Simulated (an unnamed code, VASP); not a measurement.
# MgO in VASP and in the unnamed code

The input POSCAR:

```
MgO
1.0
    0.0187185858      2.0998643271      2.0998643271
    2.0998643271      0.0187185858      2.0998643271
    2.0998643271      2.0998643271      0.0187185858
Mg O
1 1
Direct
    0.0000000000      0.0000000000      0.0000000000
    0.5000000000      0.5000000000      0.5000000000
```

The input INCAR.step1:

```
PREC = Accurate
ENCUT = 920
ISMEAR = 0
SIGMA = 0.01
LREAL = False
LASPH = True
NELM = 120
NBANDS = 15
GGA = PE
ALGO = Normal
EDIFF = 1E-5
LWAVE = True
LCHARG = False
GGA_COMPAT = False
```

File INCAR.step2:

```
PREC = Accurate
ENCUT = 920
EDIFF = 1E-6
ISMEAR = 0
SIGMA = 0.01
LREAL = False
LASPH = True
NELM = 120
ALGO = Normal
ISIF = 2
LWAVE = False
LCHARG = False
METAGGA = R2SCAN
LMIXTAU = True
NBANDS = 15
ISTART = 1
GGA_COMPAT = False
```

File KPOINTS:

```
Automatic mesh
0
Gamma
  10 10 10
```

Input for the unnamed code:

```yaml
crystal:
  lattice:
    - [0.0187185858, 2.0998643271, 2.0998643271]
    - [2.0998643271, 0.0187185858, 2.0998643271]
    - [2.0998643271, 2.0998643271, 0.0187185858]
  atoms:
    - { symbol: Mg, position: [0.0, 0.0, 0.0] }
    - { symbol: O, position: [0.5, 0.5, 0.5] }
kpoints:
  mp_grid: { grid: [10, 10, 10] }
  band_path:
    path:
      - [0.0, 0.0, 0.0]
      - [0.5, 0.0, 0.5]
      - [0.625, 0.25, 0.625]
      - [0.375, 0.375, 0.75]
      - [0.5, 0.5, 0.5]
      - [0.5, 0.25, 0.75]
    npoints: 1
hamiltonian:
  xc: r2scan
scf:
  occupations: { method: fixed }
  n_extra_bands: 4
output:
  forces: true
  stress: true
  eigenvalues: true
```

Change from the starting cell: epitaxial_111 strain -1.0%.

Alike in both runs: task single point; functional r2SCAN; k mesh 10 × 10 × 10; no spin polarisation.

|  | VASP | unnamed code |
| --- | --- | --- |
| version | VASP 6.6.1 | unnamed code |
| potentials or method | VASP PAW PBE potentials, release 64 (Mg_sv, O) | plane waves, PAW |
| plane-wave cutoff (eV) | 920 | 500 |
| occupations | gaussian, width 0.01 eV | fixed |
| valence electrons in the cell | 16 | 16 |

```csv
,VASP,unnamed code,unnamed code less VASP
gap on the k mesh at the Fermi level (eV),5.83,5.82,-0.016
pressure (GPa),3.4,2.9,-0.49
"traceless stress, the component that is largest in VASP (GPa)",-1.41,-1.45,-0.046
```

VASP's potentials were made for PBE, not for r2SCAN.

Cost of the runs:

- unnamed code: 1.6 s of wall time on 2 threads of an AMD EPYC 7R13 (Zen 3), started by `dft run input.yaml --threads 2 --pin off --max-ram 20275MiB --backend cpu --events-out ev --progress --plain --runs-dir out`.

Each run was timed once on a shared host, so it is rough. A run may also have computed things that aren't shown. The unnamed code was a development build.
